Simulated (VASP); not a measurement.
Input of a VASP 6.6.1 run:

Contents of INCAR:

```
PREC     = Accurate       # precision mode
ENCUT    = 520            # plane-wave cutoff, eV
EDIFF    = 1E-6           # SCF threshold, eV
ISMEAR   = 0              # smearing method
SIGMA    = 0.15           # smearing width, eV
LREAL    = F              # projectors in reciprocal space
LASPH    = T              # aspherical terms in the spheres
NELM     = 80             # most SCF steps
ALGO     = Fast           # electronic algorithm
ISIF     = 2              # what is computed and relaxed
LWAVE    = F              # write WAVECAR
LCHARG   = F              # write CHGCAR
GGA      = PE             # functional
NBANDS   = 18             # bands
```

Contents of KPOINTS:

```
Automatic mesh
0
Gamma
  16 16 16
```

File POSCAR:

```
ZnAu
1.0
    3.1470000000      0.0000000000      0.0000000000
    0.0000000000      3.1470000000      0.0000000000
    0.0000000000      0.0000000000      3.1470000000
Zn Au
1 1
Direct
    0.5000000000      0.5000000000      0.5000000000
    0.0091730262      0.0091730262      0.0091730262
```

Potentials or basis: VASP PAW PBE potentials, release 64 (Zn, Au).

The run is started by

```sh
$ cat potpaw_PBE.64/Zn/POTCAR potpaw_PBE.64/Au/POTCAR > POTCAR
$ mpirun -np 1 vasp_std > vasp.out
```

Predict the pressure.

5.0 GPa.

Estimate the largest force.

0.193 eV/Å.

What does it give for the band gap on the k mesh?

Zero (an odd number of electrons rules out a gap without spin polarisation).

Forces in eV/Å, atoms in the order of the input:
```
Zn   0.111  0.111  0.111
Au  -0.111 -0.111 -0.111
```

Caveat: the cell differs from its parent crystal (all Au atoms moved -0.050 Å, as atom 2 towards its neighbour atom 1 (Zn) at 2.725 Å); the cell stands under pressure; spin-orbit coupling is left out, which moves the levels of the heavy elements.

Cost: the PBE single point behind this (2 atoms in its input) needed 61 s on one MPI rank of Intel Xeon Platinum 8559C (Emerald Rapids). The host was shared with other jobs, which can slow a run.
